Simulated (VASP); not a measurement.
Input of a VASP 6.6.1 run:

File INCAR:

```
SYSTEM = MoS
PREC     = Accurate       ! precision mode
ENCUT    = 520            ! plane-wave cutoff, eV
EDIFF    = 1E-6           ! SCF threshold, eV
ISMEAR   = 0              ! smearing method
SIGMA    = 0.05           ! smearing width, eV
LREAL    = .FALSE.        ! projectors in reciprocal space
LASPH    = .TRUE.         ! aspherical terms in the spheres
NELM     = 150            ! most SCF steps
ALGO     = Normal         ! electronic algorithm
ISIF     = 2              ! what is computed and relaxed
LWAVE    = .FALSE.        ! write WAVECAR
LCHARG   = .TRUE.         ! write CHGCAR
ISPIN    = 2              ! spin polarisation
MAGMOM   = 3.5 0          ! initial moments
LORBIT   = 11             ! projections on sites
LMAXMIX  = 4              ! l up to which the mixer works
LDAU     = .TRUE.         ! DFT+U
LDAUTYPE = 2            
LDAUL    = 2 -1           ! shell
LDAUU    = 4 0            ! U, eV
LDAUJ    = 0 0          
LDAUPRINT= 1            
GGA      = PE             ! functional
LELF     = .TRUE.         ! ELF
LVHAR    = .TRUE.       
NBANDS   = 21             ! bands
```

Contents of KPOINTS:

```
regular mesh
0
G
  14 14 14
  0 0 0
```

POSCAR

```
MoS
1.0
    3.0055916534      0.0000000000      0.0000000000
    0.0000000000      3.0055916534      0.0000000000
    0.0000000000      0.0000000000      3.0055916534
Mo S
1 1
Direct
    0.0000000000      0.0000000000      0.0000000000
    0.5000000000      0.5000000000      0.5000000000
```

Potentials or basis: VASP PAW PBE potentials, release 64 (Mo_sv, S).

Launch:

```console
$ cat potpaw_PBE.64/Mo_sv/POTCAR potpaw_PBE.64/S/POTCAR > POTCAR
$ mpirun -np 1 vasp_std > vasp.out
```

(1) Predict the net moment.

(2) What does it give for the pressure?

(3) Predict the site moments.

## Answers

(1) 1.45 μB per cell.

(2) 16.1 GPa.

(3) Mo +1.42; S -0.14 μB.

Caveat: the cell stands under pressure.

Timing: the PBE+U single point behind this (2 atoms in its input) took 42 s on one MPI rank of Intel Xeon 6975P-C (Granite Rapids). The host was shared with other jobs.
